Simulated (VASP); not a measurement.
# Si2MoN4 in VASP: single point with PBE+D3(BJ)

Aim: the single point of Si2MoN4 with PBE+D3(BJ).

Program: VASP 6.6.1. These are calculated values, not measurements. Logs are shortened: lines on timing, memory, paths and dates and some standing lists are left out, and cuts for length are marked.

### 1 The cell of the first run

The cell holds a slab with vacuum, 7 atoms: a = 2.894 Å, b = 2.894 Å, c = 28.604 Å, α = 90.00°, β = 90.00°, γ = 120.00°.

### 2 Single point, PBE+D3(BJ)

The input, INCAR:

```
SYSTEM = Si2MoN4
PREC = Accurate
ENCUT = 520
EDIFF = 1E-6
ISMEAR = 0
SIGMA = 0.04
LREAL = .FALSE.
LASPH = .TRUE.
NELM = 120
ALGO = Normal
ISIF = 2
LWAVE = .FALSE.
LCHARG = .TRUE.
LDIPOL = .TRUE.
IDIPOL = 3
DIPOL = 0.5 0.5 0.642
GGA = PE
IVDW = 12
LELF = .TRUE.
LVHAR = .TRUE.
LVACPOTAV = .TRUE.
NBANDS = 30
GGA_COMPAT = .FALSE.
NELMDL = -8
```

The input, KPOINTS:

```
regular mesh
0
G
  15 15 1
  0 0 0
```

The input, POSCAR:

```
Si2MoN4
1.0
    2.8939869803      0.0000000000      0.0000000000
   -1.4469934901      2.5062662432      0.0000000000
    0.0000000000      0.0000000000     28.6041771367
N Si Mo
4 2 1
Direct
    0.6666666667      0.3333333333      0.5197975533
    1.0000000000      0.0000000000      0.5981687501
    1.0000000000      0.0000000000      0.6850994322
    0.6666666667      0.3333333333      0.7637751264
    1.0000000000      0.0000000000      0.5374088813
    1.0000000000      0.0000000000      0.7459260568
    0.3333333333      0.6666666667      0.6416344877
```

Potentials or basis: VASP PAW PBE potentials, release 64 (N, Si, Mo_sv).

Run with:

```console
$ cat potpaw_PBE.64/N/POTCAR potpaw_PBE.64/Si/POTCAR potpaw_PBE.64/Mo_sv/POTCAR > POTCAR
$ mpirun -np 1 vasp_std > vasp.out
```

OUTCAR:

```text
SYSTEM = Si2MoN4
   PREC = Accurate
   ENCUT = 520
   EDIFF = 1E-6
   ISMEAR = 0
   LREAL = .FALSE.
   LASPH = .TRUE.
   NELM = 120
   ISIF = 2
   GGA = PE
   IVDW = 12
   NELMDL = -8
 IVDW          = 12

 ion  position               nearest neighbor table
   1  0.667  0.333  0.520-   5 1.75   5 1.75   5 1.75
   2  0.000  0.000  0.598-   5 1.74   7 2.08   7 2.08   7 2.08
   3  0.000  0.000  0.685-   6 1.74   7 2.08   7 2.08   7 2.08
   4  0.667  0.333  0.764-   6 1.75   6 1.75   6 1.75
   5  0.000  0.000  0.537-   2 1.74   1 1.75   1 1.75   1 1.75
   6  0.000  0.000  0.746-   3 1.74   4 1.75   4 1.75   4 1.75
   7  0.333  0.667  0.642-   3 2.08   3 2.08   3 2.08   2 2.08   2 2.08   2 2.08

  LATTYP: Found a hexagonal cell.
 ALAT       =     2.8939869803
 C/A-ratio  =     9.8840033944

  Lattice vectors:

 A1 = (   2.8939869803,   0.0000000000,   0.0000000000)
 A2 = (  -1.4469934901,   2.5062662432,   0.0000000000)
 A3 = (   0.0000000000,   0.0000000000,  28.6041771367)

Analysis of symmetry for initial positions (statically):
=====================================================================
 Subroutine PRICEL returns:
 Original cell was already a primitive cell.

 Routine SETGRP: Setting up the symmetry group for a
 hexagonal supercell.

 Subroutine GETGRP returns: Found  6 space group operations
 (whereof  6 operations were pure point group operations)
 out of a pool of 24 trial point group operations.

The static configuration has the point symmetry C_3v.

Analysis of symmetry for dynamics (positions and initial velocities):
=====================================================================
 Subroutine PRICEL returns:
 Original cell was already a primitive cell.

 Routine SETGRP: Setting up the symmetry group for a
 hexagonal supercell.

 Subroutine GETGRP returns: Found  6 space group operations
 (whereof  6 operations were pure point group operations)
 out of a pool of 24 trial point group operations.

The dynamic configuration has the point symmetry C_3v.

 Subroutine INISYM returns: Found  6 space group operations
 (whereof  6 operations are pure point group operations),
 and found     1 'primitive' translations

----------------------------------------------------------------------------------------

                                     Primitive cell

  volume of cell :     207.4690

  direct lattice vectors                    reciprocal lattice vectors
     2.893986980  0.000000000  0.000000000     0.345544056  0.199499954  0.000000000
    -1.446993490  2.506266243  0.000000000     0.000000000  0.398999908  0.000000000
     0.000000000  0.000000000 28.604177137     0.000000000  0.000000000  0.034959929

  length of vectors
     2.893986980  2.893986980 28.604177137     0.398999908  0.398999908  0.034959929

  position of ions in fractional coordinates (direct lattice)
     0.666666667  0.333333333  0.519797553
     0.000000000  0.000000000  0.598168750
     0.000000000  0.000000000  0.685099432
     0.666666667  0.333333333  0.763775126
     0.000000000  0.000000000  0.537408881
     0.000000000  0.000000000  0.745926057
     0.333333333  0.666666667  0.641634488

  ion indices of the primitive-cell ions
   primitive index   ion index
                 1           1
                 2           2
                 3           3
                 4           4
                 5           5
                 6           6
                 7           7

----------------------------------------------------------------------------------------

 KPOINTS: regular mesh

Automatic generation of k-mesh.
 Grid dimensions read from file:
 generate k-points for:   15   15    1

 Generating k-lattice:

  Cartesian coordinates                     Fractional coordinates (reciprocal lattice)
     0.023036270  0.013299997  0.000000000     0.066666667  0.000000000  0.000000000
     0.000000000  0.026599994  0.000000000     0.000000000  0.066666667  0.000000000
     0.000000000  0.000000000  0.034959929     0.000000000  0.000000000  1.000000000

  Length of vectors
     0.026599994  0.026599994  0.034959929

  Shift w.r.t. Gamma in fractional coordinates (k-lattice)
     0.000000000  0.000000000  0.000000000

 Subroutine IBZKPT returns following result:
 ===========================================

 Found     27 irreducible k-points:

 Following reciprocal coordinates:
            Coordinates               Weight
  0.000000  0.000000  0.000000      1.000000
  0.066667  0.000000  0.000000      6.000000
  0.133333 -0.000000  0.000000      6.000000
  0.200000 -0.000000  0.000000      6.000000
  0.266667 -0.000000  0.000000      6.000000
  0.333333 -0.000000  0.000000      6.000000
[... 16 lines left out ...]
  0.333333  0.200000  0.000000     12.000000
  0.400000  0.200000  0.000000      6.000000
 [... further k-points ...]
   k-points           NKPTS =     27   k-points in BZ     NKDIM =     27   number of bands    NBANDS=     30
   number of dos      NEDOS =    301   number of ions     NIONS =      7
   total plane-waves  NPLWV = 124416
   dimension x,y,z NGX =    24 NGY =   24 NGZ =  216
   dimension x,y,z NGXF=    48 NGYF=   48 NGZF=  432
   ions per type =               4   2   1
   NGX,Y,Z   is equivalent  to a cutoff of  13.79, 13.79, 12.55 a.u.
   NGXF,Y,Z  is equivalent  to a cutoff of  27.57, 27.57, 25.11 a.u.
 SYSTEM =  Si2MoN4
   PREC   = accura    normal or accurate (medium, high low for compatibility)
   ISTART =      0    job   : 0-new  1-cont  2-samecut
   ICHARG =      2    charge: 1-file 2-atom 10-const
   ISPIN  =      1    spin polarized calculation?
   LNONCOLLINEAR =      F non collinear calculations
   LSORBIT =      F    spin-orbit coupling
   LASPH  =      T    aspherical Exc in radial PAW
   ENCUT  =  520.0 eV  38.22 Ry    6.18 a.u.   5.38  5.38 53.18*2*pi/ulx,y,z
   NELM   =    120;   NELMIN=  2; NELMDL= -8     # of ELM steps
   EDIFF  = 0.1E-05   stopping-criterion for ELM
   LREAL  =      F    real-space projection
   EDIFFG = 0.1E-04   stopping-criterion for IOM
   NSW    =      0    number of steps for IOM
   IBRION =     -1    ionic relax: 0-MD 1-quasi-New 2-CG
   NFREE  =      0    steps in history (QN), initial steepest desc. (CG)
   ISIF   =      2    stress and relaxation
   ISYM   =      2    0-nonsym 1-usesym 2-fastsym
   POTIM  = 0.5000    time-step for ionic-motion
   TEBEG  =    0.0;   TEEND  =   0.0 temperature during run
   PSTRESS=    0.0 pullay stress
   NELECT =      42.0000    total number of electrons
   NUPDOWN=      -1.0000    fix difference up-down
   EMIN   =  10.00;   EMAX   =-10.00  energy-range for DOS
   EFERMI =   0.00;   METHOD = LEGACY
   ISMEAR =     0;   SIGMA  =   0.04  broadening in eV -4-tet -1-fermi 0-gaus
   EFERMI_NEDOS =   21; number of points for ismear=-14 and -15
   IALGO  =     38    algorithm
   IMIX   =      4    mixing-type and parameters
     AMIX     =   0.40;   BMIX     =  1.00
     AMIX_MAG =   1.60;   BMIX_MAG =  1.00
  volume/ion in A,a.u.               =      29.64       200.01
  Fermi-wavevector in a.u.,A,eV,Ry     =   0.961258  1.816515 12.572026  0.924018
  Thomas-Fermi vector in A             =   2.090615
   LORBIT       =      0    0 simple, 1 ext, 2 COOP (PROOUT), +10 PAW based schemes
   GGA     = PE    functional components
   LHFCALC =     F    Hartree Fock is set to
   AEXX    =    0.0000 exact exchange contribution
   IVDW    =    12    specifies the selected vdW correction
   LEPSILON=     F    determine dielectric tensor
   LRPA    =     F    only Hartree local field effects (RPA)
 non-spin polarized calculation
 Gauss-broadening in eV      SIGMA  =   0.04
  energy-cutoff  :      520.00
  volume of cell :      207.47
 maximum number of plane-waves:      5675
 NGX is ok and might be reduce to    24
   NGX = 11   NGY = 11   NGZ =107

 dipolmoment           0.000000      0.000000     -0.000000 electrons x Angstroem

 number of electron      41.9999998 magnetization

 dipolmoment           0.000000      0.000000      0.002010 electrons x Angstroem

 Free energy of the ion-electron system (eV)
  ---------------------------------------------------
  ext. energy  EPLUGINS =         0.00000000
  ---------------------------------------------------
  free energy    TOTEN  =       -61.71993441 eV

  energy without entropy =      -61.71993441  energy(sigma->0) =      -61.71993441

 E-fermi :  -0.1965     XC(G=0):  -4.3806

 val. band max:       -0.5008504406   @ k =   0.0000   0.0000   0.0000
 cond. band min:       1.2850197523   @ k =   0.3333   0.3333   0.0000
 fundamental gap:      1.7858701928
 Fermi energy:        -0.1965320347

 k-point     1 :       0.0000    0.0000    0.0000
  band No.  band energies     occupation
      1     -61.8644      2.00000
      2     -35.9899      2.00000
      3     -35.5633      2.00000
      4     -35.5633      2.00000
      5     -19.3416      2.00000
      6     -19.2341      2.00000
[... 22 lines left out ...]
     29       4.7346      0.00000
     30       5.0537      0.00000

 k-point     2 :       0.0667    0.0000    0.0000
  band No.  band energies     occupation
      1     -61.8590      2.00000
      2     -35.9813      2.00000
      3     -35.6067      2.00000
      4     -35.5726      2.00000
      5     -19.2674      2.00000
      6     -19.1632      2.00000
[... 22 lines left out ...]
     29       4.8729      0.00000
     30       5.1686      0.00000

 k-point     3 :       0.1333   -0.0000    0.0000
  band No.  band energies     occupation
      1     -61.8438      2.00000
      2     -35.9567      2.00000
      3     -35.7278      2.00000
      4     -35.5986      2.00000
      5     -19.0483      2.00000
      6     -18.9536      2.00000
[... 682 lines left out ...]
     29       7.2682      0.00000
     30       7.8397      0.00000

 k-point    24 :       0.4000    0.2000    0.0000
  band No.  band energies     occupation
      1     -61.7286      2.00000
      2     -36.4023      2.00000
      3     -35.9809      2.00000
      4     -35.7695      2.00000
      5     -16.4933      2.00000
      6     -16.4549      2.00000
[... 22 lines left out ...]
     29       7.4412      0.00000
     30       7.6835      0.00000

 [... further k-points ...]

------------------------ aborting loop because EDIFF is reached ----------------------------------------

 Edisp (eV)   -1.85215

 E8    (eV) :    -0.7295

  FORCE on cell =-STRESS in cart. coord.  units (eV):
  Direction    XX          YY          ZZ          XY          YZ          ZX
  --------------------------------------------------------------------------------------
  -------------------------------------------------------------------------------------
  Total       0.08863     0.08863     0.15972     0.00000    -0.00000    -0.00000
  in kB       0.68444     0.68444     1.23347     0.00000    -0.00000    -0.00000
  external pressure =        0.87 kB  Pullay stress =        0.00 kB

 VOLUME and BASIS-vectors are now :
 -----------------------------------------------------------------------------
  energy-cutoff  :      520.00
  volume of cell :      207.47
      direct lattice vectors                 reciprocal lattice vectors
     2.893986980  0.000000000  0.000000000     0.345544056  0.199499954  0.000000000
    -1.446993490  2.506266243  0.000000000     0.000000000  0.398999908  0.000000000
     0.000000000  0.000000000 28.604177137     0.000000000  0.000000000  0.034959929

 POSITION                                       TOTAL-FORCE (eV/Angst)
 -----------------------------------------------------------------------------------
      1.44699      0.83542     14.86838        -0.000000      0.000000     -0.098986
      0.00000      0.00000     17.11012         0.000000      0.000000      0.023173
      0.00000      0.00000     19.59671         0.000000      0.000000      0.032516
      1.44699      0.83542     21.84716        -0.000000      0.000000     -0.013077
      0.00000      0.00000     15.37214         0.000000     -0.000000      0.040729
      0.00000      0.00000     21.33660         0.000000      0.000000      0.014068
     -0.00000      1.67084     18.35343        -0.000000     -0.000000      0.001578
 -----------------------------------------------------------------------------------
    total drift:                                0.000000     -0.000000     -0.000451

  FREE ENERGIE OF THE ION-ELECTRON SYSTEM (eV)
  ---------------------------------------------------
  free  energy   TOTEN  =       -63.5720830496 eV

  energy  without entropy=      -63.5720830496  energy(sigma->0) =      -63.57208305

 vacuum level on the upper side and lower side of the slab         4.888         4.838
```

It took 5.1 min on 1 thread of Intel Xeon 8481C, shared host; peak memory 0.44 GiB.

Results:

```
Free energy                : -63.5721 eV
Largest force              : 0.099 eV/Å
Band gap on the k mesh     : 1.79 eV (least direct gap 2.10 eV)
Dispersion energy per atom : -0.265 eV
```

Forces in eV/Å, atoms in the order of the input:
```
N    0.000  0.000 -0.099
N    0.000  0.000  0.023
N    0.000  0.000  0.033
N    0.000  0.000 -0.013
Si   0.000  0.000  0.041
Si   0.000  0.000  0.014
Mo   0.000  0.000  0.002
```
